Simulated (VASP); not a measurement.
Set up this calculation in VASP 6.6.1, as the native input.

| Quantity | Value |
| --- | --- |
| Task | single point |
| Functional | PBE |
| Potentials or basis | VASP PAW PBE potentials, release 64 (Au) |
| Cutoff | 520 eV |
| k mesh | 46 × 46 × 46 |
| Occupations | fermi-dirac, width 0.0612256 eV |
| Spin | no spin polarisation |
| Dipole correction | no |
| Further INCAR settings | ALGO = Normal; EDIFF = 1e-07; NBANDS = 12 |

The structure of Au lies in POSCAR:

```
Au
1.0
   -1.6404837644      1.6404837644      1.6404837644
    1.6404837644     -1.6404837644      1.6404837644
    1.6404837644      1.6404837644     -1.6404837644
Au
1
Direct
    0.0000000000      0.0000000000      0.0000000000
```

This isn't the form of Au at room conditions, which is fcc.

One way to write it, as run:

INCAR

```
SYSTEM = Au
  PREC = Accurate
  ENCUT = 520
  EDIFF = 1E-7
  ISMEAR = -1
  SIGMA = 0.06122561905347299
  LREAL = .False.
  LASPH = .True.
  NELM = 80
  ALGO = Normal
  ISIF = 2
  LWAVE = .False.
  LCHARG = .False.
  GGA = PE
  NBANDS = 12
```

KPOINTS

```
Automatic mesh
0
Gamma
  46 46 46
  0 0 0
```

Potentials or basis: VASP PAW PBE potentials, release 64 (Au).

Run with:

```console
$ cat potpaw_PBE.64/Au/POTCAR > POTCAR
$ mpirun -np 1 vasp_std > vasp.out
```

Results of the run:

```
Pressure               : 2.8 GPa
Band gap on the k mesh : zero (an odd number of electrons rules out a gap without spin polarisation)
```

Caveat: spin-orbit coupling is left out, which moves the levels of the heavy elements.

Wall time 3.3 min on 1 thread of Intel(R) Xeon(R) Platinum 8488C (Sapphire Rapids), on a shared host, peak memory 0.58 GiB.
